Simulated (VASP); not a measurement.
# K2NaLaN2 (C2/m) in VASP: single point with PBE

Aim: the single point of K2NaLaN2 with PBE.

Program: VASP 6.6.1. These are calculated values, not measurements. Logs are shortened: lines on timing, memory, paths and dates and some standing lists are left out, and cuts for length are marked.

## (1) The cell of the first run

Symmetry: C2/m, No. 12, monoclinic system. The conventional cell has a = 7.776 Å, b = 6.860 Å, c = 6.547 Å, α = 90.00°, β = 123.96°, γ = 90.00°. K (site symmetry 2/m) has 4 N at 3.21 Å and 2 K at 3.27 Å and 2 La at 3.41 Å and 4 Na at 3.43 to 3.89 Å within 4.2 Å. Within 3.5 Å of K (site symmetry 2/m) lie 4 N at 2.59 Å and 2 K at 3.27 Å and 2 Na at 3.41 Å and 2 La at 3.43 Å. Within 4.2 Å of Na (site symmetry 2/m) lie 4 N at 3.21 Å and 2 La at 3.27 Å and 6 K at 3.41 to 3.89 Å. La (site symmetry 2/m) has 4 N at 2.59 Å and 2 Na at 3.27 Å and 4 K at 3.41 to 3.43 Å within 3.5 Å. Within 3.5 Å of N (site symmetry -1) lie 4 K at 2.59 to 3.21 Å and 2 La at 2.59 Å and 2 Na at 3.21 Å and 2 N at 3.43 Å.

The cell was generated, and may not be a known phase.

## (2) Single point, PBE

INCAR reads:

```
PREC = Accurate
ENCUT = 600
EDIFF = 1E-6
ISMEAR = 0
SIGMA = 0.15
LREAL = F
LASPH = T
NELM = 200
ALGO = Normal
ISIF = 2
LWAVE = F
LCHARG = F
GGA = PE
NBANDS = 32
GGA_COMPAT = F
LMAXMIX = 6
```

KPOINTS reads:

```
regular mesh
0
Gamma
  3 3 2
```

POSCAR reads:

```
K2NaLaN2
1.0
    5.3863112339     -3.4297883943     -0.7269314363
    5.3863112339      3.4297883943     -0.7269314363
   -4.7033347164      0.0000000000      4.5542649201
K Na La N
2 1 1 2
Direct
    0.0000000000      0.0000000000      0.0000000000
    0.0000000000      0.0000000000      0.5000000000
    0.5000000000      0.5000000000      0.0000000000
    0.5000000000      0.5000000000      0.5000000000
    0.0000000000      0.5000000000      0.0000000000
    0.5000000000      0.0000000000      0.0000000000
```

Potentials or basis: VASP PAW PBE potentials, release 64 (K_sv, Na_pv, La, N).

The run is started by

```console
$ cat potpaw_PBE.64/K_sv/POTCAR potpaw_PBE.64/Na_pv/POTCAR potpaw_PBE.64/La/POTCAR potpaw_PBE.64/N/POTCAR > POTCAR
$ mpirun -np 1 vasp_std > vasp.out
```

OUTCAR:

```text
PREC = Accurate
   ENCUT = 600
   EDIFF = 1E-6
   ISMEAR = 0
   LREAL = F
   LASPH = T
   NELM = 200
   ISIF = 2
   GGA = PE

 ion  position               nearest neighbor table
   1  0.000  0.000  0.000-   2 3.27   2 3.27   4 3.41   4 3.41
   2  0.000  0.000  0.500-   5 2.59   6 2.59   5 2.59   6 2.59   1 3.27   1 3.27   4 3.43   4 3.43

   3  0.500  0.500  0.000-
   4  0.500  0.500  0.500-   5 2.59   6 2.59   6 2.59   5 2.59   1 3.41   1 3.41   2 3.43   2 3.43

   5  0.000  0.500  0.000-   2 2.59   4 2.59   2 2.59   4 2.59
   6  0.500  0.000  0.000-   2 2.59   4 2.59   4 2.59   2 2.59

  Warning from LATTYP: Got some problem with cell dimensions!
  Tried to take original basis but could not verify dimensions!
  LATTYP: Found a base centered monoclinic cell.
 ALAT       =     7.7755870569
 B/A-ratio  =     0.8821940695
 C/A-ratio  =     0.8419891697
 COS(beta)  =    -0.5586098102

  Lattice vectors:

 A1 = (  -0.6829765175,   3.4297883943,  -3.8273334838)
 A2 = (  -0.6829765175,  -3.4297883943,  -3.8273334838)
 A3 = (  -4.7033347164,   0.0000000000,   4.5542649201)

Analysis of symmetry for initial positions (statically):
=====================================================================
 Subroutine PRICEL returns:
 Original cell was already a primitive cell.

 Routine SETGRP: Setting up the symmetry group for a
 base centered monoclinic supercell.

 Subroutine GETGRP returns: Found  4 space group operations
 (whereof  4 operations were pure point group operations)
 out of a pool of  4 trial point group operations.

The static configuration has the point symmetry C_2h.

Analysis of symmetry for dynamics (positions and initial velocities):
=====================================================================
 Subroutine PRICEL returns:
 Original cell was already a primitive cell.

 Routine SETGRP: Setting up the symmetry group for a
 base centered monoclinic supercell.

 Subroutine GETGRP returns: Found  4 space group operations
 (whereof  4 operations were pure point group operations)
 out of a pool of  4 trial point group operations.

The dynamic configuration has the point symmetry C_2h.

 Subroutine INISYM returns: Found  4 space group operations
 (whereof  4 operations are pure point group operations),
 and found     1 'primitive' translations

----------------------------------------------------------------------------------------

                                     Primitive cell

  volume of cell :     144.8172

[... 84 lines left out ...]
   NFREE  =      0    steps in history (QN), initial steepest desc. (CG)
   ISIF   =      2    stress and relaxation
   ISYM   =      2    0-nonsym 1-usesym 2-fastsym
   POTIM  = 0.5000    time-step for ionic-motion
   TEBEG  =    0.0;   TEEND  =   0.0 temperature during run
   PSTRESS=    0.0 pullay stress
   NELECT =      46.0000    total number of electrons
   NUPDOWN=      -1.0000    fix difference up-down
   EMIN   =  10.00;   EMAX   =-10.00  energy-range for DOS
   EFERMI =   0.00;   METHOD = LEGACY
   ISMEAR =     0;   SIGMA  =   0.15  broadening in eV -4-tet -1-fermi 0-gaus
   EFERMI_NEDOS =   21; number of points for ismear=-14 and -15
   IALGO  =     38    algorithm
   IMIX   =      4    mixing-type and parameters
     AMIX     =   0.40;   BMIX     =  1.00
     AMIX_MAG =   1.60;   BMIX_MAG =  1.00
  volume/ion in A,a.u.               =      24.14       162.88
  Fermi-wavevector in a.u.,A,eV,Ry     =   1.117002  2.110828 16.975906  1.247694
  Thomas-Fermi vector in A             =   2.253621
   LORBIT       =      0    0 simple, 1 ext, 2 COOP (PROOUT), +10 PAW based schemes
   GGA     = PE    functional components
   LHFCALC =     F    Hartree Fock is set to
   AEXX    =    0.0000 exact exchange contribution
   IVDW    =     0    specifies the selected vdW correction
   LEPSILON=     F    determine dielectric tensor
   LRPA    =     F    only Hartree local field effects (RPA)
 non-spin polarized calculation
 Gauss-broadening in eV      SIGMA  =   0.15
  energy-cutoff  :      600.00
  volume of cell :      144.82
 maximum number of plane-waves:      4858
 NGX is ok and might be reduce to    54

 number of electron      46.0000002 magnetization

 Free energy of the ion-electron system (eV)
  ---------------------------------------------------
  ext. energy  EPLUGINS =         0.00000000
  ---------------------------------------------------
  free energy    TOTEN  =       -23.23094032 eV

  energy without entropy =      -23.16525538  energy(sigma->0) =      -23.19809785

 E-fermi :   2.8130     XC(G=0):  -8.5232

 val. band max:        2.7950036141   @ k =   0.3333  -0.0000   0.0000
 cond. band min:       2.8768791851   @ k =   0.0000   0.0000   0.0000
 fundamental gap:      0.0818755710
 Fermi energy:         2.8129509886

 k-point     1 :       0.0000    0.0000    0.0000
  band No.  band energies     occupation
      1     -29.0312      2.00000
      2     -28.4832      2.00000
      3     -26.2052      2.00000
      4     -22.3928      2.00000
      5     -22.3086      2.00000
      6     -22.2863      2.00000
[... 269 lines left out ...]
     31       5.8222      0.00000
     32       6.0942      0.00000

------------------------ aborting loop because EDIFF is reached ----------------------------------------

  FORCE on cell =-STRESS in cart. coord.  units (eV):
  Direction    XX          YY          ZZ          XY          YZ          ZX
  --------------------------------------------------------------------------------------
  -------------------------------------------------------------------------------------
  Total        0.4275041      0.1108785      0.0294505      0.0000000      0.0000000     -0.0985298
  in kB        4.7296680      1.2266983      0.3258244      0.0000000      0.0000000     -1.0900787
  external PRESSURE =       2.0940636 kB  Pullay stress =       0.0000000 kB

 VOLUME and BASIS-vectors are now :
 -----------------------------------------------------------------------------
  energy-cutoff  :      600.00
  volume of cell :      144.82
      direct lattice vectors                 reciprocal lattice vectors
     5.386311234 -3.429788394 -0.726931436     0.107861230 -0.145781588  0.111391734
     5.386311234  3.429788394 -0.726931436     0.107861230  0.145781588  0.111391734
    -4.703334716  0.000000000  4.554264920     0.034432656  0.000000000  0.255134105

 POSITION                                       TOTAL-FORCE (eV/Angst)
 -----------------------------------------------------------------------------------
      0.00000      0.00000      0.00000        -0.000000      0.000000      0.000000
     -2.35167      0.00000      2.27713        -0.000000      0.000000      0.000000
      5.38631      0.00000     -0.72693        -0.000000     -0.000000      0.000000
      3.03464      0.00000      1.55020         0.000000      0.000000      0.000000
      2.69316      1.71489     -0.36347        -0.000000      0.000000      0.000000
      2.69316     -1.71489     -0.36347        -0.000000     -0.000000      0.000000
 -----------------------------------------------------------------------------------
    total drift:                               -0.000000     -0.000000      0.000000

  FREE ENERGIE OF THE ION-ELECTRON SYSTEM (eV)
  ---------------------------------------------------
  free  energy   TOTEN  =       -23.2309403247 eV

  energy  without entropy=      -23.1652553834  energy(sigma->0) =      -23.19809785
```

stdout:

```text
POSCAR found type information on POSCAR K NaLaN
 POSCAR found :  4 types and       6 ions
 scaLAPACK will be used
 LDA part: xc-table for (Slater+PW92), standard interpolation
 POSCAR, INCAR and KPOINTS ok, starting setup
 FFT: planning ... GRIDC
 FFT: planning ... GRID_SOFT
 FFT: planning ... GRID
 WAVECAR not read
 entering main loop
```

It took 2.4 min on 1 thread of Intel Xeon 8481C, shared host; peak memory 0.44 GiB.

Results:

- Free energy: -23.2309 eV
- Pressure: 0.2 GPa
- Band gap on the k mesh: zero (bands 23 and 24 overlap by 0.39 eV)

Levels at points of the mesh, in eV from the Fermi level:
```tsv
k point	band 21	band 22	band 23	band 24	band 25	band 26
(0.00, 0.00, 0.00)	-0.18	0.06	0.08	0.38	0.85	1.75
(0.00, 0.00, 0.50)	-1.63	-1.38	-0.14	0.29	1.28	2.71
```

Caveat: the k points lie up to 0.48 Å⁻¹ apart; semilocal functionals underestimate gaps, and a narrow one can read as zero; spin-orbit coupling is left out, which moves the levels of the heavy elements.

The gap in the log of VASP goes by the Fermi energy; the results here count the filled bands.